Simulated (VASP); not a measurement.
Write the native input for VASP 6.6.1 that does the following.

```
Task                   : single point
Functional             : PBE
Potentials or basis    : VASP PAW PBE potentials, release 64 (Si)
Cutoff                 : 520 eV
k mesh                 : 2 × 2 × 2
Occupations            : gaussian, width 0.02 eV
Spin                   : no spin polarisation
Dipole correction      : no
Further INCAR settings : LREAL = Auto; ALGO = Normal; EDIFF = 1e-07; NBANDS = 48
```

The structure of Si (a cell with a defect) lies in POSCAR:

```
Si
1.0
    0.0000000000      5.4300000000      5.4300000000
    5.4300000000      0.0000000000      5.4300000000
    5.4300000000      5.4300000000      0.0000000000
Si
17
Direct
   -0.0030010129     -0.0027413444     -0.0054671271
    0.1400699816      0.1406173112      0.0790504604
    0.0155666667      0.0153329650      0.4534243094
    0.1170578269      0.1179344383      0.6168567219
   -0.0027333333      0.5117186004     -0.0064156538
    0.1148686924      0.6256335175      0.1336812155
   -0.0193507366      0.5067332413      0.5052892265
    0.1180957643      0.6477480663      0.6158377532
    0.5110011971     -0.0027691529     -0.0053647330
    0.6254790055      0.1145906077      0.1343202578
    0.5064354512     -0.0188376611      0.5058802026
    0.6480478821      0.1178209945      0.6169637201
    0.4883232044      0.4880534070      0.0351909761
    0.6256648250      0.6256151013      0.1337425414
    0.5071662983      0.5066574586      0.5053451197
    0.6127523941      0.6131275322      0.6611991713
    0.2764143646      0.2761578269      0.6709136280
```

One way to write it, as run:

INCAR

```
PREC     = Accurate       # precision mode
ENCUT    = 520            # plane-wave cutoff, eV
EDIFF    = 1E-7           # SCF threshold, eV
ISMEAR   = 0              # smearing method
SIGMA    = 0.02           # smearing width, eV
LREAL    = Auto         
LASPH    = T              # aspherical terms in the spheres
NELM     = 100            # most SCF steps
ALGO     = Normal         # electronic algorithm
ISIF     = 2              # what is computed and relaxed
LWAVE    = F              # write WAVECAR
LCHARG   = T              # write CHGCAR
GGA      = PE             # functional
LELF     = T              # ELF
LVHAR    = T            
NBANDS   = 48             # bands
```

KPOINTS

```
Automatic mesh
0
Gamma
  2 2 2
```

Potentials or basis: VASP PAW PBE potentials, release 64 (Si).

The run is started by

```console
$ cat potpaw_PBE.64/Si/POTCAR > POTCAR
$ mpirun -np 1 vasp_std > vasp.out
```

Results of the run:

```json
{
 "Pressure": "4.9 GPa",
 "Largest force": "0.628 eV/Å",
 "Band gap on the k mesh": "zero (bands 34 and 35 overlap by 0.09 eV)"
}
```

Caveat: the k points lie up to 0.50 Å⁻¹ apart.

It took 4 min on 1 thread of Intel(R) Xeon(R) Platinum 8175M CPU @ 2.50GHz (Skylake/Cascade Lake), on a shared host, peak memory 0.47 GiB.
